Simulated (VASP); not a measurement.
# NdPbI4 (P4/mmm) in VASP: a series of runs

Runs on NdPbI4. Level: PBE. Tasks: single point.

All numbers are computed with VASP 6.6.1; they aren't measurements. Logs are shortened: lines on timing, memory, paths and dates and some standing lists are left out, and cuts for length are marked.

## (1) The cell of the first run

The structure is tetragonal, space group P4/mmm (No. 123). Conventional cell: a = 5.168 Å, b = 5.168 Å, c = 7.481 Å, α = 90.00°, β = 90.00°, γ = 90.00°. Within 4.1 Å of Nd (site symmetry 4/mmm) lie 8 I at 3.11 Å. Pb (site symmetry 4/mmm) has 8 I at 3.27 Å within 4.3 Å. Within 4.1 Å of I (site symmetry 2mm) lie 2 Nd at 3.11 Å and 2 Pb at 3.27 Å and 6 I at 3.46 to 4.02 Å.

The cell was generated, and may not be a known phase.

## (2) Single point, PBE

Input file INCAR:

```
PREC     = Accurate       # precision mode
ENCUT    = 500            # plane-wave cutoff, eV
EDIFF    = 1E-6           # SCF threshold, eV
ISMEAR   = 0              # smearing method
SIGMA    = 0.1            # smearing width, eV
LREAL    = False          # projectors in reciprocal space
LASPH    = True           # aspherical terms in the spheres
NELM     = 200            # most SCF steps
ALGO     = Normal         # electronic algorithm
ISIF     = 2              # what is computed and relaxed
LWAVE    = False          # write WAVECAR
LCHARG   = True           # write CHGCAR
GGA      = PE             # functional
LELF     = True           # ELF
LVHAR    = True         
NBANDS   = 36             # bands
GGA_COMPAT= False        
LMAXMIX  = 6              # l up to which the mixer works
```

Input file KPOINTS:

```
Automatic mesh
0
Gamma
  4 4 2
```

Input file POSCAR:

```
NdPbI4
1.0
    5.1678582000      0.0000000000      0.0000000000
    0.0000000000      5.1678582000      0.0000000000
    0.0000000000      0.0000000000      7.4814194200
Nd Pb I
1 1 4
Direct
    0.5000000000      0.5000000000      0.5000000000
    0.0000000000      0.0000000000      0.0000000000
    0.5000000000      0.0000000000      0.7312811000
    0.0000000000      0.5000000000      0.2687189000
    0.5000000000      0.0000000000      0.2687189000
    0.0000000000      0.5000000000      0.7312811000
```

Potentials or basis: VASP PAW PBE potentials, release 64 (Nd_3, Pb_d, I), 4f in core.

Command:

```bash
$ cat potpaw_PBE.64/Nd_3/POTCAR potpaw_PBE.64/Pb_d/POTCAR potpaw_PBE.64/I/POTCAR > POTCAR
$ mpirun -np 1 vasp_std > vasp.out
```

OUTCAR:

```text
PREC = Accurate
   ENCUT = 500
   EDIFF = 1E-6
   ISMEAR = 0
   LREAL = False
   LASPH = True
   NELM = 200
   ISIF = 2
   GGA = PE

 ion  position               nearest neighbor table
   1  0.500  0.500  0.500-   3 3.11   4 3.11   5 3.11   6 3.11   3 3.11   5 3.11   4 3.11   6 3.11

   2  0.000  0.000  0.000-   3 3.27   4 3.27   5 3.27   6 3.27   4 3.27   6 3.27   3 3.27   5 3.27

   3  0.500  0.000  0.731-   1 3.11   1 3.11   2 3.27   2 3.27   5 3.46
   4  0.000  0.500  0.269-   1 3.11   1 3.11   2 3.27   2 3.27   6 3.46
   5  0.500  0.000  0.269-   1 3.11   1 3.11   2 3.27   2 3.27   3 3.46
   6  0.000  0.500  0.731-   1 3.11   1 3.11   2 3.27   2 3.27   4 3.46

  LATTYP: Found a simple tetragonal cell.
 ALAT       =     5.1678582000
 C/A-ratio  =     1.4476827983

  Lattice vectors:

 A1 = (   5.1678582000,   0.0000000000,   0.0000000000)
 A2 = (   0.0000000000,   5.1678582000,   0.0000000000)
 A3 = (   0.0000000000,   0.0000000000,   7.4814194200)

Analysis of symmetry for initial positions (statically):
=====================================================================
 Subroutine PRICEL returns:
 Original cell was already a primitive cell.

 Routine SETGRP: Setting up the symmetry group for a
 simple tetragonal supercell.

 Subroutine GETGRP returns: Found 16 space group operations
 (whereof 16 operations were pure point group operations)
 out of a pool of 16 trial point group operations.

The static configuration has the point symmetry D_4h.

Analysis of symmetry for dynamics (positions and initial velocities):
=====================================================================
 Subroutine PRICEL returns:
 Original cell was already a primitive cell.

 Routine SETGRP: Setting up the symmetry group for a
 simple tetragonal supercell.

 Subroutine GETGRP returns: Found 16 space group operations
 (whereof 16 operations were pure point group operations)
 out of a pool of 16 trial point group operations.

The dynamic configuration has the point symmetry D_4h.

 Subroutine INISYM returns: Found 16 space group operations
 (whereof 16 operations are pure point group operations),
 and found     1 'primitive' translations

----------------------------------------------------------------------------------------

                                     Primitive cell

  volume of cell :     199.8045

  direct lattice vectors                    reciprocal lattice vectors
     5.167858200  0.000000000  0.000000000     0.193503761  0.000000000  0.000000000
     0.000000000  5.167858200  0.000000000     0.000000000  0.193503761  0.000000000
     0.000000000  0.000000000  7.481419420     0.000000000  0.000000000  0.133664475

  length of vectors
     5.167858200  5.167858200  7.481419420     0.193503761  0.193503761  0.133664475

  position of ions in fractional coordinates (direct lattice)
     0.500000000  0.500000000  0.500000000
     0.000000000  0.000000000  0.000000000
     0.500000000  0.000000000  0.731281100
     0.000000000  0.500000000  0.268718900
     0.500000000  0.000000000  0.268718900
     0.000000000  0.500000000  0.731281100

  ion indices of the primitive-cell ions
   primitive index   ion index
                 1           1
                 2           2
                 3           3
                 4           4
                 5           5
                 6           6

----------------------------------------------------------------------------------------

 KPOINTS: Automatic mesh

Automatic generation of k-mesh.
 Grid dimensions read from file:
 generate k-points for:    4    4    2

 Generating k-lattice:

  Cartesian coordinates                     Fractional coordinates (reciprocal lattice)
     0.048375940  0.000000000  0.000000000     0.250000000  0.000000000  0.000000000
     0.000000000  0.048375940  0.000000000     0.000000000  0.250000000  0.000000000
     0.000000000  0.000000000  0.066832238     0.000000000  0.000000000  0.500000000

  Length of vectors
     0.048375940  0.048375940  0.066832238

  Shift w.r.t. Gamma in fractional coordinates (k-lattice)
     0.000000000  0.000000000  0.000000000

 Subroutine IBZKPT returns following result:
 ===========================================

 Found     12 irreducible k-points:

 Following reciprocal coordinates:
            Coordinates               Weight
  0.000000  0.000000  0.000000      1.000000
  0.250000  0.000000  0.000000      4.000000
  0.500000  0.000000  0.000000      2.000000
  0.250000  0.250000  0.000000      4.000000
  0.500000  0.250000  0.000000      4.000000
  0.500000  0.500000  0.000000      1.000000
  0.000000  0.000000  0.500000      1.000000
  0.250000  0.000000  0.500000      4.000000
  0.500000  0.000000  0.500000      2.000000
  0.250000  0.250000  0.500000      4.000000
  0.500000  0.250000  0.500000      4.000000
  0.500000  0.500000  0.500000      1.000000
   k-points           NKPTS =     12   k-points in BZ     NKDIM =     12   number of bands    NBANDS=     36
   number of dos      NEDOS =    301   number of ions     NIONS =      6
   total plane-waves  NPLWV =  89600
   dimension x,y,z NGX =    40 NGY =   40 NGZ =   56
   dimension x,y,z NGXF=    80 NGYF=   80 NGZF=  112
   ions per type =               1   1   4
   NGX,Y,Z   is equivalent  to a cutoff of  12.87, 12.87, 12.44 a.u.
   NGXF,Y,Z  is equivalent  to a cutoff of  25.74, 25.74, 24.89 a.u.
 SYSTEM =  unknown system
   PREC   = accura    normal or accurate (medium, high low for compatibility)
   ISTART =      0    job   : 0-new  1-cont  2-samecut
   ICHARG =      2    charge: 1-file 2-atom 10-const
   ISPIN  =      1    spin polarized calculation?
   LNONCOLLINEAR =      F non collinear calculations
   LSORBIT =      F    spin-orbit coupling
   LASPH  =      T    aspherical Exc in radial PAW
   ENCUT  =  500.0 eV  36.75 Ry    6.06 a.u.   9.42  9.42 13.64*2*pi/ulx,y,z
   NELM   =    200;   NELMIN=  2; NELMDL= -5     # of ELM steps
   EDIFF  = 0.1E-05   stopping-criterion for ELM
   LREAL  =      F    real-space projection
   EDIFFG = 0.1E-04   stopping-criterion for IOM
   NSW    =      0    number of steps for IOM
   IBRION =     -1    ionic relax: 0-MD 1-quasi-New 2-CG
   NFREE  =      0    steps in history (QN), initial steepest desc. (CG)
   ISIF   =      2    stress and relaxation
   ISYM   =      2    0-nonsym 1-usesym 2-fastsym
   POTIM  = 0.5000    time-step for ionic-motion
   TEBEG  =    0.0;   TEEND  =   0.0 temperature during run
   PSTRESS=    0.0 pullay stress
   NELECT =      53.0000    total number of electrons
   NUPDOWN=      -1.0000    fix difference up-down
   EMIN   =  10.00;   EMAX   =-10.00  energy-range for DOS
   EFERMI =   0.00;   METHOD = LEGACY
   ISMEAR =     0;   SIGMA  =   0.10  broadening in eV -4-tet -1-fermi 0-gaus
   EFERMI_NEDOS =   21; number of points for ismear=-14 and -15
   IALGO  =     38    algorithm
   IMIX   =      4    mixing-type and parameters
     AMIX     =   0.40;   BMIX     =  1.00
     AMIX_MAG =   1.60;   BMIX_MAG =  1.00
  volume/ion in A,a.u.               =      33.30       224.72
  Fermi-wavevector in a.u.,A,eV,Ry     =   1.051877  1.987760 15.054108  1.106446
  Thomas-Fermi vector in A             =   2.186938
   LORBIT       =      0    0 simple, 1 ext, 2 COOP (PROOUT), +10 PAW based schemes
   GGA     = PE    functional components
   LHFCALC =     F    Hartree Fock is set to
   AEXX    =    0.0000 exact exchange contribution
   IVDW    =     0    specifies the selected vdW correction
   LEPSILON=     F    determine dielectric tensor
   LRPA    =     F    only Hartree local field effects (RPA)
 non-spin polarized calculation
 Gauss-broadening in eV      SIGMA  =   0.10
  energy-cutoff  :      500.00
  volume of cell :      199.80
 maximum number of plane-waves:      5111
 NGX is ok and might be reduce to    40

 number of electron      52.9999997 magnetization

 Free energy of the ion-electron system (eV)
  ---------------------------------------------------
  ext. energy  EPLUGINS =         0.00000000
  ---------------------------------------------------
  free energy    TOTEN  =       -18.45651362 eV

  energy without entropy =      -18.43607577  energy(sigma->0) =      -18.44629469

 E-fermi :   6.7856     XC(G=0):  -9.1636

 val. band max:        6.7514534501   @ k =   0.2500   0.2500   0.5000
 cond. band min:       6.8419107433   @ k =   0.5000   0.2500   0.5000
 fundamental gap:      0.0904572932
 Fermi energy:         6.7855938475

 k-point     1 :       0.0000    0.0000    0.0000
  band No.  band energies     occupation
      1     -32.3822      2.00000
      2     -13.7412      2.00000
      3     -13.5851      2.00000
      4     -13.5851      2.00000
      5     -11.2620      2.00000
      6     -11.2326      2.00000
[... 28 lines left out ...]
     35      10.1280      0.00000
     36      10.4516      0.00000

 k-point     2 :       0.2500    0.0000    0.0000
  band No.  band energies     occupation
      1     -32.3817      2.00000
      2     -13.7268      2.00000
      3     -13.6400      2.00000
      4     -13.5838      2.00000
      5     -11.2549      2.00000
      6     -11.2432      2.00000
[... 28 lines left out ...]
     35      10.1553      0.00000
     36      11.2270      0.00000

 k-point     3 :       0.5000    0.0000    0.0000
  band No.  band energies     occupation
      1     -32.3812      2.00000
      2     -13.7123      2.00000
      3     -13.6929      2.00000
      4     -13.5824      2.00000
      5     -11.2537      2.00000
      6     -11.2479      2.00000
[... 28 lines left out ...]
     35      10.8642      0.00000
     36      11.3296      0.00000
[... 274 lines left out ...]
 k-point    11 :       0.5000    0.2500    0.5000
  band No.  band energies     occupation
      1     -32.3807      2.00000
      2     -13.6985      2.00000
      3     -13.6904      2.00000
      4     -13.6365      2.00000
      5     -11.2548      2.00000
      6     -11.2428      2.00000
[... 28 lines left out ...]
     35      10.9308      0.00000
     36      11.1095      0.00000

 k-point    12 :       0.5000    0.5000    0.5000
  band No.  band energies     occupation
      1     -32.3803      2.00000
      2     -13.6887      2.00000
      3     -13.6887      2.00000
      4     -13.6844      2.00000
      5     -11.2533      2.00000
      6     -11.2533      2.00000
[... 28 lines left out ...]
     35      10.7289      0.00000
     36      11.5822      0.00000

------------------------ aborting loop because EDIFF is reached ----------------------------------------

  FORCE on cell =-STRESS in cart. coord.  units (eV):
  Direction    XX          YY          ZZ          XY          YZ          ZX
  --------------------------------------------------------------------------------------
  -------------------------------------------------------------------------------------
  Total       10.9198029     10.9198029     12.3186527      0.0000000     -0.0000000      0.0000000
  in kB       87.5629134     87.5629134     98.7799073      0.0000000     -0.0000000      0.0000000
  external PRESSURE =      91.3019114 kB  Pullay stress =       0.0000000 kB

 VOLUME and BASIS-vectors are now :
 -----------------------------------------------------------------------------
  energy-cutoff  :      500.00
  volume of cell :      199.80
      direct lattice vectors                 reciprocal lattice vectors
     5.167858200  0.000000000  0.000000000     0.193503761  0.000000000  0.000000000
     0.000000000  5.167858200  0.000000000     0.000000000  0.193503761  0.000000000
     0.000000000  0.000000000  7.481419420     0.000000000  0.000000000  0.133664475

 POSITION                                       TOTAL-FORCE (eV/Angst)
 -----------------------------------------------------------------------------------
      2.58393      2.58393      3.74071         0.000000     -0.000000      0.000000
      0.00000      0.00000      0.00000         0.000000     -0.000000      0.000000
      2.58393      0.00000      5.47102        -0.000000      0.000000      0.812841
      0.00000      2.58393      2.01040         0.000000      0.000000     -0.812841
      2.58393      0.00000      2.01040         0.000000      0.000000     -0.812841
      0.00000      2.58393      5.47102        -0.000000     -0.000000      0.812841
 -----------------------------------------------------------------------------------
    total drift:                                0.000000      0.000000     -0.000000

  FREE ENERGIE OF THE ION-ELECTRON SYSTEM (eV)
  ---------------------------------------------------
  free  energy   TOTEN  =       -18.4565136173 eV

  energy  without entropy=      -18.4360757709  energy(sigma->0) =      -18.44629469
```

Wall time 63 s (1 thread of Intel Xeon 6975P-C (Granite Rapids), shared host); peak memory 0.33 GiB.

What came out:

```
Free energy            : -18.4565 eV
Pressure               : 9.1 GPa
Largest force          : 0.813 eV/Å
Band gap on the k mesh : zero (an odd number of electrons rules out a gap without spin polarisation)
```

Forces in eV/Å, atoms in the order of the input:
```
Nd   0.000  0.000  0.000
Pb   0.000  0.000  0.000
I    0.000  0.000  0.813
I    0.000  0.000 -0.813
I    0.000  0.000 -0.813
I    0.000  0.000  0.813
```

Caveat: the k points lie up to 0.42 Å⁻¹ apart, too coarse for converged energies and pressures of a metal; spin-orbit coupling is left out, which moves the levels of the heavy elements; the 4f electrons are frozen in the core, so they carry no moment and show no levels; an odd number of electrons without spin polarisation forces a metal; a magnetic or distorted state may lie lower; the run has no spin polarisation. Spin polarisation is off, so any magnetic state and its effect on volume and gap are missing.

## (3) Single point, PBE

This run uses another cell than the first one, of 40.19 Å³/atom.

Input file INCAR:

```
ALGO = Normal
EDIFF = 1E-6
ENCUT = 500
GGA = PE
GGA_COMPAT = F
ISIF = 2
ISMEAR = 0
LASPH = T
LCHARG = T
LELF = T
LMAXMIX = 6
LREAL = F
LVHAR = T
LWAVE = F
NBANDS = 36
NELM = 200
PREC = Accurate
SIGMA = 0.1
```

Input file KPOINTS:

```
k-points
0
Gamma
  4 4 2
```

Input file POSCAR:

```
NdPbI4
1.0
    5.4911613689      0.0000000000      0.0000000000
    0.0000000000      5.4911613689      0.0000000000
    0.0000000000      0.0000000000      7.9968524743
Nd Pb I
1 1 4
Direct
    0.5000000000      0.5000000000      0.5000000000
    0.0000000000      0.0000000000      0.0000000000
    0.5000000000      0.0000000000      0.7378411101
    0.0000000000      0.5000000000      0.2621588899
    0.5000000000      0.0000000000      0.2621588899
    0.0000000000      0.5000000000      0.7378411101
```

Potentials or basis: VASP PAW PBE potentials, release 64 (Nd_3, Pb_d, I), 4f in core.

Command:

```bash
$ cat potpaw_PBE.64/Nd_3/POTCAR potpaw_PBE.64/Pb_d/POTCAR potpaw_PBE.64/I/POTCAR > POTCAR
$ mpirun -np 1 vasp_std > vasp.out
```

Run time: 1.7 min. Hardware: 1 thread of Intel Xeon 6975P-C (Granite Rapids), shared host; peak memory 0.36 GiB.

The run converged. Its results:

* Free energy: -19.5307 eV
* Pressure: 0.1 GPa
* Largest force: 0.014 eV/Å
* Band gap on the k mesh: zero (an odd number of electrons rules out a gap without spin polarisation)

Forces on the atoms (eV/Å):
```
Nd   0.000  0.000  0.000
Pb   0.000  0.000  0.000
I    0.000  0.000  0.014
I    0.000  0.000 -0.014
I    0.000  0.000 -0.014
I    0.000  0.000  0.014
```

Stress tensor (GPa, compression positive):
```
0.08 0.00 0.00
0.00 0.08 0.00
0.00 0.00 0.17
```

Levels at points of the mesh, in eV from the Fermi level:
```
           k point  band 23  band 24  band 25  band 26  band 27  band 28  band 29  band 30
(0.00, 0.00, 0.00)    -2.95    -2.68    -2.68    -2.34     0.04     0.12     0.27     0.40
(0.50, 0.00, 0.00)    -3.60    -3.26    -3.10    -2.66    -0.13     0.08     0.28     1.23
(0.50, 0.50, 0.00)    -2.95    -2.33    -2.31    -2.04     0.25     0.71     0.71     0.97
(0.00, 0.00, 0.50)    -3.13    -3.13    -2.67    -2.67    -0.52     0.28     0.47     0.56
(0.50, 0.00, 0.50)    -3.98    -3.88    -3.87    -2.72     0.32     0.83     0.96     1.26
(0.50, 0.50, 0.50)    -3.18    -2.41    -2.23    -2.12    -0.25     0.40     0.66     0.66
```

Caveat: the k points lie up to 0.39 Å⁻¹ apart, too coarse for converged energies and pressures of a metal; spin-orbit coupling is left out, which moves the levels of the heavy elements; the 4f electrons are frozen in the core, so they carry no moment and show no levels; an odd number of electrons without spin polarisation forces a metal; a magnetic or distorted state may lie lower; the run has no spin polarisation.

The gap in the log of VASP goes by the Fermi energy; the results here count the filled bands.